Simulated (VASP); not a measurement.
Here is a VASP 6.6.1 calculation.

INCAR

```
PREC = Accurate
ENCUT = 500
EDIFF = 1E-6
ISMEAR = 0
SIGMA = 0.15
LREAL = False
LASPH = True
NELM = 120
ALGO = Normal
ISIF = 2
LWAVE = False
LCHARG = True
GGA = PE
LELF = True
LVHAR = True
NBANDS = 34
GGA_COMPAT = False
```

File KPOINTS:

```
regular mesh
0
Gamma
  2 2 3
```

The input POSCAR:

```
BaCdCl4
1.0
    3.4353625526     -4.2698604496      0.0000000000
    3.4353625526      4.2698604496      0.0000000000
    0.0000000000      0.0000000000      5.8829409796
Ba Cd Cl
1 1 4
Direct
    0.5000000000      0.5000000000      0.0000000000
    0.0000000000      0.0000000000      0.5000000000
    0.1665264229      0.8334735771      0.0000000000
    0.8334735771      0.1665264229      0.0000000000
    0.0000000000      0.5000000000      0.5000000000
    0.5000000000      0.0000000000      0.5000000000
```

Potentials or basis: VASP PAW PBE potentials, release 64 (Ba_sv, Cd, Cl).

Launch:

```bash
$ cat potpaw_PBE.64/Ba_sv/POTCAR potpaw_PBE.64/Cd/POTCAR potpaw_PBE.64/Cl/POTCAR > POTCAR
$ mpirun -np 1 vasp_std > vasp.out
```

Question: What does it give for the largest force?

Answer: 0.225 eV/Å.

Question: Estimate the pressure.

Answer: 0.3 GPa.

Stress tensor (GPa, compression positive):
```
0.04 0.00 0.00
0.00 0.67 0.00
0.00 0.00 0.28
```

Caveat: the k points lie up to 0.59 Å⁻¹ apart.

The PBE single point behind this (6 atoms in its input) needed 56 s of wall time on one MPI rank of Intel Xeon (Emerald Rapids). The host was shared, so the time is rough.
